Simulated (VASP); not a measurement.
A run of VASP 6.6.1:

File INCAR:

```
SYSTEM = BaBe3H6
PREC = Accurate ; ENCUT = 520
EDIFF = 1E-6 ; ISMEAR = 0
SIGMA = 0.1 ; LREAL = Auto
LASPH = .TRUE. ; NELM = 80
ALGO = Normal ; ISIF = 2
LWAVE = .FALSE. ; LCHARG = .FALSE.
GGA = PE ; NBANDS = 38
```

The input KPOINTS:

```
Automatic mesh
0
G
  4 6 4
  0 0 0
```

The input POSCAR:

```
BaBe3H6
1.0
    7.2861788900      0.0000000000      0.0000000000
    0.0000000000      3.5012798800      0.0000000000
    0.0000000000      0.0000000000      5.0244842200
Ba Be H
2 6 12
Direct
    0.7500000000      0.0000000000      0.1667000000
    0.2500000000      0.0000000000      0.8333000000
    0.4130875300      0.5000000000      0.2018806100
    0.5869124700      0.5000000000      0.7981193900
    0.9130875300      0.5000000000      0.7981193900
    0.0869124700      0.5000000000      0.2018806100
    0.0000000000      0.0000000000      0.5000000000
    0.5000000000      0.0000000000      0.5000000000
    0.5000000000      0.5000000000      0.0000000000
    0.2500000000      0.5000000000      0.2018806100
    0.4565437600      0.2500000000      0.3509403100
    0.4565437600      0.7500000000      0.3509403100
    0.7500000000      0.5000000000      0.7981193900
    0.5434562400      0.2500000000      0.6490596900
    0.5434562400      0.7500000000      0.6490596900
    0.0000000000      0.5000000000      0.0000000000
    0.9565437600      0.2500000000      0.6490596900
    0.9565437600      0.7500000000      0.6490596900
    0.0434562400      0.2500000000      0.3509403100
    0.0434562400      0.7500000000      0.3509403100
```

Potentials or basis: VASP PAW PBE potentials, release 64 (Ba_sv, Be, H).

Run with:

```console
$ cat potpaw_PBE.64/Ba_sv/POTCAR potpaw_PBE.64/Be/POTCAR potpaw_PBE.64/H/POTCAR > POTCAR
$ mpirun -np 1 vasp_std > vasp.out
```

Hardware: 1 thread of Intel(R) Xeon(R) Platinum 8259CL CPU @ 2.50GHz (Skylake/Cascade Lake), on a shared host.

Problem. How long does it take, and how much memory?

Solution. Wall time 4.8 min on 1 thread of Intel(R) Xeon(R) Platinum 8259CL CPU @ 2.50GHz (Skylake/Cascade Lake), on a shared host, peak memory 0.3 GiB. Counts: scf iterations 14, k points 36.
